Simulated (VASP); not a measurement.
Crystal: CdTe.

```
Cd Te
1.0
     0.00000    3.24050    3.24050
     3.24050    0.00000    3.24050
     3.24050    3.24050    0.00000
Cd Te
1 1
Direct
  0.00000 0.00000 0.00000
  0.25000 0.25000 0.25000
```

```yaml
Program: VASP 6.6.1
Task: relaxation of cell and atoms
Functional: LDA
Potentials_or_basis: VASP PAW LDA potentials, release 64 (Cd, Te)
Cutoff: 500 eV
k_mesh: 10 × 10 × 10
Occupations: gaussian, width 0.02 eV
Spin: no spin polarisation
```

At the start: pressure -1.2 GPa; volume 34.03 Å³/atom.

Problem. Where does the relaxation end?

Solution. Over 3 steps the energy falls by 3.6 meV/atom and the volume is 33.10 Å³/atom (-2.7 %); space group F-43m (No. 216, to 0.1 Å) before and after.

Step by step:
```csv
step,energy change (eV),largest force (eV/Å),pressure (GPa),volume (Å³)
1,0.0000,0.0000,-1.21,68.06
2,-0.0063,0.0000,0.45,65.56
3,-0.0072,0.0000,0.00,66.19
```

Final structure:
```
Cd Te
1.0
     0.00000    3.21063    3.21063
     3.21063    0.00000    3.21063
     3.21063    3.21063    0.00000
Cd Te
1 1
Direct
  0.00000 0.00000 0.00000
  0.25000 0.25000 0.25000
```

The LDA cell relaxation behind this (2 atoms in its input) took 43 s (wall time) on one MPI rank of Intel Xeon 8481C. Command: `mpirun -np 1 vasp_std > vasp.out`. The host was shared with other jobs, which can slow a run.
